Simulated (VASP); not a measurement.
# TaSe2 in VASP: single point with LDA

Aim: the single point of TaSe2 with LDA.

Everything below comes from runs of VASP 6.6.1. Logs are shortened: lines on timing, memory, paths and dates and some standing lists are left out, and cuts for length are marked.

## Step 1: The cell of the first run

The cell holds a slab with vacuum, 3 atoms: a = 3.434 Å, b = 3.434 Å, c = 24.980 Å, α = 90.00°, β = 90.00°, γ = 120.00°.

## Step 2: Single point, LDA

The input, INCAR:

```
  ALGO = Normal
  DIPOL = 0.5 0.5 0.635
  EDIFF = 1E-6
  ENCUT = 400
  GGA_COMPAT = F
  IDIPOL = 3
  ISIF = 2
  ISMEAR = 0
  LASPH = T
  LCHARG = F
  LDIPOL = T
  LREAL = F
  LWAVE = F
  NBANDS = 18
  NELM = 120
  NELMDL = -8
  PREC = Accurate
  SIGMA = 0.04
```

The input, KPOINTS:

```
k-points
0
Gamma
  12 12 1
```

The input, POSCAR:

```
TaSe2
1.0
    3.4336641887      0.0000000000      0.0000000000
   -1.7168320943      2.9736404155      0.0000000000
    0.0000000000      0.0000000000     24.9800000000
Se Ta
2 1
Direct
    0.3333333333      0.6666666667      0.5686761979
    0.3333333333      0.6666666667      0.7004729863
    0.6666666667      0.3333333333      0.6344926482
```

Potentials or basis: VASP PAW LDA potentials, release 64 (Se, Ta_pv).

The run is started by

```sh
$ cat potpaw_LDA.64/Se/POTCAR potpaw_LDA.64/Ta_pv/POTCAR > POTCAR
$ mpirun -np 1 vasp_std > vasp.out
```

OUTCAR:

```text
EDIFF = 1E-6
   ENCUT = 400
   ISIF = 2
   ISMEAR = 0
   LASPH = T
   LREAL = F
   NELM = 120
   NELMDL = -8
   PREC = Accurate

 ion  position               nearest neighbor table
   1  0.333  0.667  0.569-   3 2.58   3 2.58   3 2.58
   2  0.333  0.667  0.700-   3 2.58   3 2.58   3 2.58
   3  0.667  0.333  0.634-   1 2.58   1 2.58   1 2.58   2 2.58   2 2.58   2 2.58

  LATTYP: Found a hexagonal cell.
 ALAT       =     3.4336641887
 C/A-ratio  =     7.2750270927

  Lattice vectors:

 A1 = (   3.4336641887,   0.0000000000,   0.0000000000)
 A2 = (  -1.7168320943,   2.9736404155,   0.0000000000)
 A3 = (   0.0000000000,   0.0000000000,  24.9800000000)

Analysis of symmetry for initial positions (statically):
=====================================================================
 Subroutine PRICEL returns:
 Original cell was already a primitive cell.

 Routine SETGRP: Setting up the symmetry group for a
 hexagonal supercell.

 Subroutine GETGRP returns: Found  6 space group operations
 (whereof  6 operations were pure point group operations)
 out of a pool of 24 trial point group operations.

The static configuration has the point symmetry C_3v.

Analysis of symmetry for dynamics (positions and initial velocities):
=====================================================================
 Subroutine PRICEL returns:
 Original cell was already a primitive cell.

 Routine SETGRP: Setting up the symmetry group for a
 hexagonal supercell.

 Subroutine GETGRP returns: Found  6 space group operations
 (whereof  6 operations were pure point group operations)
 out of a pool of 24 trial point group operations.

The dynamic configuration has the point symmetry C_3v.

 Subroutine INISYM returns: Found  6 space group operations
 (whereof  6 operations are pure point group operations),
 and found     1 'primitive' translations

----------------------------------------------------------------------------------------

                                     Primitive cell

  volume of cell :     255.0579

  direct lattice vectors                    reciprocal lattice vectors
     3.433664189  0.000000000  0.000000000     0.291234071  0.168144069  0.000000000
    -1.716832094  2.973640415  0.000000000     0.000000000  0.336288139  0.000000000
     0.000000000  0.000000000 24.980000000     0.000000000  0.000000000  0.040032026

  length of vectors
     3.433664189  3.433664189 24.980000000     0.336288139  0.336288139  0.040032026

  position of ions in fractional coordinates (direct lattice)
     0.333333333  0.666666667  0.568676198
     0.333333333  0.666666667  0.700472986
     0.666666667  0.333333333  0.634492648

  ion indices of the primitive-cell ions
   primitive index   ion index
                 1           1
                 2           2
                 3           3

----------------------------------------------------------------------------------------

 KPOINTS: k-points

Automatic generation of k-mesh.
 Grid dimensions read from file:
 generate k-points for:   12   12    1

 Generating k-lattice:

  Cartesian coordinates                     Fractional coordinates (reciprocal lattice)
     0.024269506  0.014012006  0.000000000     0.083333333  0.000000000  0.000000000
     0.000000000  0.028024012  0.000000000     0.000000000  0.083333333  0.000000000
     0.000000000  0.000000000  0.040032026     0.000000000  0.000000000  1.000000000

  Length of vectors
     0.028024012  0.028024012  0.040032026

  Shift w.r.t. Gamma in fractional coordinates (k-lattice)
     0.000000000  0.000000000  0.000000000

 Subroutine IBZKPT returns following result:
 ===========================================

 Found     19 irreducible k-points:

 Following reciprocal coordinates:
            Coordinates               Weight
  0.000000  0.000000  0.000000      1.000000
  0.083333  0.000000  0.000000      6.000000
  0.166667  0.000000  0.000000      6.000000
  0.250000  0.000000  0.000000      6.000000
  0.333333  0.000000  0.000000      6.000000
  0.416667  0.000000  0.000000      6.000000
[... 11 lines left out ...]
  0.333333  0.250000  0.000000     12.000000
  0.333333  0.333333  0.000000      2.000000
   k-points           NKPTS =     19   k-points in BZ     NKDIM =     19   number of bands    NBANDS=     18
   number of dos      NEDOS =    301   number of ions     NIONS =      3
   total plane-waves  NPLWV =  96768
   dimension x,y,z NGX =    24 NGY =   24 NGZ =  168
   dimension x,y,z NGXF=    48 NGYF=   48 NGZF=  336
   ions per type =               2   1
   NGX,Y,Z   is equivalent  to a cutoff of  11.62, 11.62, 11.18 a.u.
   NGXF,Y,Z  is equivalent  to a cutoff of  23.24, 23.24, 22.36 a.u.
 SYSTEM =  unknown system
   PREC   = accura    normal or accurate (medium, high low for compatibility)
   ISTART =      0    job   : 0-new  1-cont  2-samecut
   ICHARG =      2    charge: 1-file 2-atom 10-const
   ISPIN  =      1    spin polarized calculation?
   LNONCOLLINEAR =      F non collinear calculations
   LSORBIT =      F    spin-orbit coupling
   LASPH  =      T    aspherical Exc in radial PAW
   ENCUT  =  400.0 eV  29.40 Ry    5.42 a.u.   5.60  5.60 40.74*2*pi/ulx,y,z
   NELM   =    120;   NELMIN=  2; NELMDL= -8     # of ELM steps
   EDIFF  = 0.1E-05   stopping-criterion for ELM
   LREAL  =      F    real-space projection
   EDIFFG = 0.1E-04   stopping-criterion for IOM
   NSW    =      0    number of steps for IOM
   IBRION =     -1    ionic relax: 0-MD 1-quasi-New 2-CG
   NFREE  =      0    steps in history (QN), initial steepest desc. (CG)
   ISIF   =      2    stress and relaxation
   ISYM   =      2    0-nonsym 1-usesym 2-fastsym
   POTIM  = 0.5000    time-step for ionic-motion
   TEBEG  =    0.0;   TEEND  =   0.0 temperature during run
   PSTRESS=    0.0 pullay stress
   NELECT =      23.0000    total number of electrons
   NUPDOWN=      -1.0000    fix difference up-down
   EMIN   =  10.00;   EMAX   =-10.00  energy-range for DOS
   EFERMI =   0.00;   METHOD = LEGACY
   ISMEAR =     0;   SIGMA  =   0.04  broadening in eV -4-tet -1-fermi 0-gaus
   EFERMI_NEDOS =   21; number of points for ismear=-14 and -15
   IALGO  =     38    algorithm
   IMIX   =      4    mixing-type and parameters
     AMIX     =   0.40;   BMIX     =  1.00
     AMIX_MAG =   1.60;   BMIX_MAG =  1.00
  volume/ion in A,a.u.               =      85.02       573.74
  Fermi-wavevector in a.u.,A,eV,Ry     =   0.734127  1.387299  7.332758  0.538942
  Thomas-Fermi vector in A             =   1.827004
   LORBIT       =      0    0 simple, 1 ext, 2 COOP (PROOUT), +10 PAW based schemes
   GGA     = CA    functional components
   LHFCALC =     F    Hartree Fock is set to
   AEXX    =    0.0000 exact exchange contribution
   IVDW    =     0    specifies the selected vdW correction
   LEPSILON=     F    determine dielectric tensor
   LRPA    =     F    only Hartree local field effects (RPA)
 non-spin polarized calculation
 Gauss-broadening in eV      SIGMA  =   0.04
  energy-cutoff  :      400.00
  volume of cell :      255.06
 maximum number of plane-waves:      4713
 NGX is ok and might be reduce to    24
   NGX = 11   NGY = 11   NGZ = 81

 dipolmoment           0.000000      0.000000     -0.000000 electrons x Angstroem

 number of electron      22.9999995 magnetization

 dipolmoment           0.000000      0.000000      0.000424 electrons x Angstroem

 Free energy of the ion-electron system (eV)
  ---------------------------------------------------
  ext. energy  EPLUGINS =         0.00000000
  ---------------------------------------------------
  free energy    TOTEN  =       -23.47760166 eV

  energy without entropy =      -23.47549262  energy(sigma->0) =      -23.47654714

 E-fermi :  -3.2351     XC(G=0):  -3.1292

 val. band max:       -3.2634761452   @ k =   0.1667   0.1667   0.0000
 cond. band min:      -3.1146957852   @ k =   0.3333   0.1667   0.0000
 fundamental gap:      0.1487803600
 Fermi energy:        -3.2350707955

 k-point     1 :       0.0000    0.0000    0.0000
  band No.  band energies     occupation
      1     -37.5416      2.00000
      2     -37.4619      2.00000
      3     -37.4619      2.00000
      4     -17.3202      2.00000
      5     -16.0114      2.00000
      6      -8.6670      2.00000
[... 10 lines left out ...]
     17       1.0401      0.00000
     18       2.1810      0.00000

 k-point     2 :       0.0833    0.0000    0.0000
  band No.  band energies     occupation
      1     -37.5385      2.00000
      2     -37.4773      2.00000
      3     -37.4654      2.00000
      4     -17.2294      2.00000
      5     -15.9748      2.00000
      6      -8.5478      2.00000
[... 10 lines left out ...]
     17       1.5634      0.00000
     18       2.3145      0.00000

 k-point     3 :       0.1667    0.0000    0.0000
  band No.  band energies     occupation
      1     -37.5300      2.00000
      2     -37.5192      2.00000
      3     -37.4750      2.00000
      4     -16.9716      2.00000
      5     -15.8710      2.00000
      6      -8.2173      2.00000
[... 10 lines left out ...]
     17       2.2944      0.00000
     18       2.6717      0.00000

 k-point     4 :       0.2500    0.0000    0.0000
  band No.  band energies     occupation
      1     -37.5757      2.00000
      2     -37.5183      2.00000
      3     -37.4882      2.00000
      4     -16.5909      2.00000
      5     -15.7191      2.00000
      6      -7.8188      2.00000
[... 270 lines left out ...]
      4     -15.7004      2.00000
      5     -15.3607      2.00000
      6      -8.0853      2.00000
[... 10 lines left out ...]
     17       3.3516      0.00000
     18       4.4439      0.00000

 k-point    18 :       0.3333    0.2500    0.0000
  band No.  band energies     occupation
      1     -37.6488      2.00000
      2     -37.5786      2.00000
      3     -37.4907      2.00000
      4     -15.5129      2.00000
      5     -15.2839      2.00000
      6      -8.0896      2.00000
[... 10 lines left out ...]
     17       2.8897      0.00000
     18       4.1804      0.00000

 k-point    19 :       0.3333    0.3333    0.0000
  band No.  band energies     occupation
      1     -37.6331      2.00000
      2     -37.6037      2.00000
      3     -37.4891      2.00000
      4     -15.4452      2.00000
      5     -15.2535      2.00000
      6      -7.8846      2.00000
[... 10 lines left out ...]
     17       3.1599      0.00000
     18       3.5044      0.00000

------------------------ aborting loop because EDIFF is reached ----------------------------------------

 vacuum level on the upper side and lower side of the slab       (xc-potential included)        -0.006        -0.013

  FORCE on cell =-STRESS in cart. coord.  units (eV):
  Direction    XX          YY          ZZ          XY          YZ          ZX
  --------------------------------------------------------------------------------------
  -------------------------------------------------------------------------------------
  Total       -0.8633128     -0.8633128      0.1662862     -0.0000000      0.0000000     -0.0000000
  in kB       -5.4230055     -5.4230055      1.0445472     -0.0000000      0.0000000     -0.0000000
  external PRESSURE =      -3.2671546 kB  Pullay stress =       0.0000000 kB

 VOLUME and BASIS-vectors are now :
 -----------------------------------------------------------------------------
  energy-cutoff  :      400.00
  volume of cell :      255.06
      direct lattice vectors                 reciprocal lattice vectors
     3.433664189  0.000000000  0.000000000     0.291234071  0.168144069  0.000000000
    -1.716832094  2.973640415  0.000000000     0.000000000  0.336288139  0.000000000
     0.000000000  0.000000000 24.980000000     0.000000000  0.000000000  0.040032026

 POSITION                                       TOTAL-FORCE (eV/Angst)
 -----------------------------------------------------------------------------------
     -0.00000      1.98243     14.20553        -0.000000      0.000000     -0.078713
     -0.00000      1.98243     17.49782        -0.000000     -0.000000      0.036546
      1.71683      0.99121     15.84963         0.000000      0.000000      0.042167
 -----------------------------------------------------------------------------------
    total drift:                                0.000000     -0.000000      0.000709

  FREE ENERGIE OF THE ION-ELECTRON SYSTEM (eV)
  ---------------------------------------------------
  free  energy   TOTEN  =       -23.4776016599 eV

  energy  without entropy=      -23.4754926200  energy(sigma->0) =      -23.47654714

 vacuum level on the upper side and lower side of the slab         2.490         2.483
```

It took 63 s on 1 thread of Intel Xeon Platinum 8488C (Sapphire Rapids), shared host; peak memory 0.26 GiB.

What came out:

```
Free energy            : -23.4776 eV
Largest force          : 0.079 eV/Å
Band gap on the k mesh : zero (an odd number of electrons rules out a gap without spin polarisation)
```

Forces in eV/Å, atoms in the order of the input:
```
Se   0.000  0.000 -0.079
Se   0.000  0.000  0.037
Ta   0.000  0.000  0.042
```

Levels at points of the mesh, in eV from the Fermi level:
```
           k point  band 8  band 9  band 10  band 11  band 12  band 13  band 14  band 15
(0.00, 0.00, 0.00)   -1.97   -1.45    -0.84    -0.84     0.78     3.35     3.35     3.52
(0.50, 0.00, 0.00)   -3.57   -2.50    -1.39    -0.82    -0.28     3.21     3.55     4.22
```

Caveat: spin-orbit coupling is left out, which moves the levels of the heavy elements.
